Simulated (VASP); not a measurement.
Here is a VASP 6.6.1 calculation.

File INCAR:

```
SYSTEM = MgSe
ALGO = Normal
EDIFF = 1E-6
ENCUT = 600
GGA = PE
GGA_COMPAT = .False.
ISIF = 2
ISMEAR = 0
LASPH = .True.
LCHARG = .True.
LELF = .True.
LREAL = .False.
LVHAR = .True.
LWAVE = .False.
NBANDS = 11
NELM = 120
PREC = Accurate
SIGMA = 0.027000000000000003
```

File KPOINTS:

```
k-points
0
Gamma
  7 7 10
  0 0 0
```

The input POSCAR:

```
MgSe
1.0
    4.4902595100      0.0000000000      0.0000000000
   -2.2451297500      3.8886788000      0.0000000000
    0.0000000000      0.0000000000      2.7588116000
Mg Se
1 1
Direct
    0.0000000000      0.0000000000      0.0000000000
    0.6666666700      0.3333333300      0.5000000000
```

Potentials or basis: VASP PAW PBE potentials, release 64 (Mg, Se).

Launch:

```sh
$ cat potpaw_PBE.64/Mg/POTCAR potpaw_PBE.64/Se/POTCAR > POTCAR
$ mpirun -np 1 vasp_std > vasp.out
```

Task: Predict the pressure.

Result: 2.7 GPa.

Task: What does it give for the band gap on the k mesh?

Result: Zero (band 4 reaches 5.11 eV, above the bottom of band 5 at 2.56 eV).

Stress tensor (GPa, compression positive):
```
-1.91  0.00  0.00
 0.00 -1.91  0.00
 0.00  0.00 11.81
```

The PBE single point behind this (2 atoms in its input) needed 17 s of wall time on one MPI rank of Intel Xeon Platinum 8375C (Ice Lake). The host was shared, so the time is rough.
